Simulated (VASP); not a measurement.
Set up this calculation in VASP 6.6.1, as the native input.

```
Task                   : single point
Functional             : PBE
Potentials or basis    : VASP PAW PBE potentials, release 64 (La, O)
Cutoff                 : 520 eV
k mesh                 : 24 × 24 × 24
Occupations            : fermi-dirac, width 0.0612256 eV
Spin                   : no spin polarisation
Dipole correction      : no
Further INCAR settings : ALGO = Normal; EDIFF = 1e-06; NBANDS = 22
```

The structure of LaO3 (ReO3 type) lies in POSCAR:

```
LaO3
1.0
    4.5793124839      0.0000000000      0.0000000000
    0.0000000000      4.5793124839      0.0000000000
    0.0000000000      0.0000000000      4.5793124839
La O
1 3
Direct
    0.0000000000      0.0000000000      0.0000000000
    0.5000000000      0.0000000000      0.0000000000
    0.0000000000      0.5000000000      0.0000000000
    0.0000000000      0.0000000000      0.5000000000
```

These files were run (other wordings do the same):

INCAR

```
SYSTEM = LaO3
PREC = Accurate
ENCUT = 520
EDIFF = 1E-6
ISMEAR = -1
SIGMA = 0.06122561905347299
LREAL = .FALSE.
LASPH = .TRUE.
NELM = 100
ALGO = Normal
ISIF = 2
LWAVE = .FALSE.
LCHARG = .FALSE.
GGA = PE
NBANDS = 22
```

KPOINTS

```
Automatic mesh
0
G
  24 24 24
  0 0 0
```

Potentials or basis: VASP PAW PBE potentials, release 64 (La, O).

Command:

```console
$ cat potpaw_PBE.64/La/POTCAR potpaw_PBE.64/O/POTCAR > POTCAR
$ mpirun -np 1 vasp_std > vasp.out
```

It gave:

```
Pressure               : -1.5 GPa
Band gap on the k mesh : zero (an odd number of electrons rules out a gap without spin polarisation)
```

Caveat: spin-orbit coupling is left out, which moves the levels of the heavy elements; an odd number of electrons without spin polarisation forces a metal; a magnetic or distorted state may lie lower.

Run time: 8.1 min on 1 thread of AMD EPYC 9R45 96-Core Processor (Zen 5), on a shared host, peak memory 0.95 GiB.
